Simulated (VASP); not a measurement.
# Be: single point with PBE

Be:

```
Be
1.0
     3.74681    0.00000    0.00000
     0.00000    3.74681    0.00000
     0.00000    0.00000    2.28128
Be
4
Direct
  0.29741 0.29741 0.00000
  0.70259 0.70259 0.00000
  0.20259 0.79741 0.50000
  0.79741 0.20259 0.50000
```

* Program: VASP 6.6.1
* Task: single point
* Functional: PBE
* Potentials or basis: VASP PAW PBE potentials, release 64 (Be)
* Cutoff: 600 eV
* k mesh: 8 × 8 × 14
* Occupations: fermi-dirac, width 0.1 eV
* Spin: no spin polarisation
* Dipole correction: no
* Further INCAR settings: ALGO = Normal; EDIFF = 1e-06; NBANDS = 12

- Pressure: 0.2 GPa
- Band gap on the k mesh: zero (bands 4 and 5 overlap by 2.03 eV)

Stress tensor (GPa, compression positive):
```
 0.58  0.00  0.00
 0.00  0.58  0.00
 0.00  0.00 -0.65
```

Levels at points of the mesh, in eV from the Fermi level:
| k point | band 1 | band 2 | band 3 | band 4 | band 5 | band 6 | band 7 | band 8 | band 9 |
| --- | --- | --- | --- | --- | --- | --- | --- | --- | --- |
| (0.00, 0.00, 0.00) | -11.16 | -4.97 | -4.39 | -1.02 | -1.02 | 4.84 | 4.84 | 7.39 | 9.22 |
| (0.50, 0.00, 0.00) | -9.19 | -9.19 | -2.65 | -2.65 | 1.48 | 1.48 | 9.03 | 9.03 | 11.56 |
| (0.50, 0.50, 0.00) | -7.21 | -7.21 | -7.17 | -7.17 | 8.33 | 8.33 | 9.29 | 9.29 | 12.09 |
| (0.00, 0.00, 0.50) | -5.81 | -5.81 | 1.01 | 1.01 | 1.82 | 1.82 | 2.61 | 2.61 | 7.48 |
| (0.50, 0.00, 0.50) | -4.46 | -4.46 | -3.40 | -3.40 | 3.73 | 3.73 | 5.01 | 5.01 | 7.07 |
| (0.50, 0.50, 0.50) | -3.77 | -3.77 | -3.42 | -3.42 | 1.78 | 1.78 | 1.78 | 1.78 | 12.36 |

It took 45 s on 1 thread of Intel Xeon 8259CL, on a shared host, peak memory 0.17 GiB.
